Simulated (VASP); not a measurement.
Set up this calculation in VASP 6.6.1, as the native input.

- Task: single point
- Functional: RPBE
- Potentials or basis: VASP PAW PBE potentials, release 64 (Al, O, H)
- Cutoff: 520 eV
- k mesh: 1 × 1 × 1
- Occupations: gaussian, width 0.03 eV
- Spin: no spin polarisation
- Dipole correction: no
- Further INCAR settings: LREAL = Auto; ALGO = Normal; EDIFF = 1e-06; NBANDS = 185; NELMDL = -8

The structure of Al24H2O37 lies in POSCAR:

```
Al24H2O37
1.0
    9.5180000000      0.0000000000      0.0000000000
   -4.7590000000      8.2428300000      0.0000000000
    0.0000000000      0.0000000000     21.5063460000
Al O H
24 37 2
Direct
    0.0000000000      0.0000000000      0.2169200000
    0.3350213400      0.1686704200      0.3046065200
   -0.0002109200     -0.0002377200      0.3591555900
    0.3333330000      0.1666670000      0.1162450000
    0.1666670000      0.3333330000      0.1941760000
    0.1692045200      0.3344144000      0.3168190300
    0.0000000000      0.5000000000      0.2169200000
    0.3347061000      0.6653113800      0.3044805400
   -0.0000234500      0.4993881500      0.3582463900
    0.3333330000      0.6666670000      0.1162450000
    0.1666670000      0.8333330000      0.1941760000
    0.1666738000      0.8332088500      0.3176923100
    0.5000000000      0.0000000000      0.2169200000
    0.8331349800      0.1666703900      0.3057502500
    0.5005843900      0.0002373800      0.3592879400
    0.8333330000      0.1666670000      0.1162450000
    0.6666670000      0.3333330000      0.1941760000
    0.6651201200      0.3344345400      0.3173795800
    0.5000000000      0.5000000000      0.2169200000
    0.8306989200      0.6656713200      0.3052533600
    0.5001316100      0.4999673200      0.3766419000
    0.8333330000      0.6666670000      0.1162450000
    0.6666670000      0.8333330000      0.1941760000
    0.6662877800      0.8314622800      0.3167698100
    0.1531200000      0.0000000000      0.1552100000
    0.0000000000      0.1531200000      0.1552100000
    0.3468800000      0.3468800000      0.1552100000
    0.4947098600      0.1754623500      0.3589935000
    0.3277165600      0.3214935500      0.3572091600
    0.1810065000      0.0057919500      0.3586993000
    0.0106720900      0.3361242000      0.2592305600
    0.1646089300      0.1759132000      0.2581469600
    0.3209091900      0.4878347200      0.2568586100
    0.1531200000      0.5000000000      0.1552100000
    0.0000000000      0.6531200000      0.1552100000
    0.3468800000      0.8468800000      0.1552100000
    0.4952404700      0.6730529100      0.3571249600
    0.3252736700      0.8187361500      0.3589156500
    0.1817280000      0.5045552600      0.3602989600
    0.0114200700      0.8353864300      0.2585128900
    0.1645150100      0.6749488300      0.2589068300
    0.3240322500      0.9881911500      0.2585173200
    0.6531200000      0.0000000000      0.1552100000
    0.5000000000      0.1531200000      0.1552100000
    0.8468800000      0.3468800000      0.1552100000
    0.9969940700      0.1767697000      0.3591545100
    0.8234096600      0.3193992700      0.3588737200
    0.6804641700      0.0035318700      0.3588766300
    0.5123998600      0.3334861100      0.2568314600
    0.6646706400      0.1750476900      0.2586976400
    0.8243144300      0.4890461900      0.2586465000
    0.6531200000      0.5000000000      0.1552100000
    0.5000000000      0.6531200000      0.1552100000
    0.8468800000      0.8468800000      0.1552100000
    0.9943742900      0.6748676400      0.3586918200
    0.8240158300      0.8190604800      0.3589887200
    0.6774111500      0.5049611500      0.3586898700
    0.5112529500      0.8353891200      0.2581317100
    0.6667937200      0.6787815500      0.2568079200
    0.8252273300      0.9899957800      0.2587414100
    0.4249769000      0.5021031600      0.4619920400
    0.3219311600      0.3992337000      0.4606431300
    0.3947804800      0.5848866300      0.4524727400
```

These files were run (other wordings do the same):

INCAR

```
PREC = Accurate
ENCUT = 520
EDIFF = 1E-6
ISMEAR = 0
SIGMA = 0.03
LREAL = Auto
LASPH = True
NELM = 120
ALGO = Normal
ISIF = 2
LWAVE = False
LCHARG = True
GGA = RP
LELF = True
LVHAR = True
NBANDS = 185
GGA_COMPAT = False
NELMDL = -8
```

KPOINTS

```
regular mesh
0
Gamma
  1 1 1
```

Potentials or basis: VASP PAW PBE potentials, release 64 (Al, O, H).

Launch:

```console
$ cat potpaw_PBE.64/Al/POTCAR potpaw_PBE.64/O/POTCAR potpaw_PBE.64/H/POTCAR > POTCAR
$ mpirun -np 1 vasp_gam > vasp.out
```

Results of the run:

```yaml
Largest_force: 6.306 eV/Å
```

Caveat: the k points lie up to 0.76 Å⁻¹ apart; there is no dipole correction, which matters where the two faces differ; the PAW data sets were made with another functional, which shifts forces and pressure a little.

It took 22 min on 1 thread of Oxide Virtual Turin-like Processor, on a shared host, peak memory 1.4 GiB.
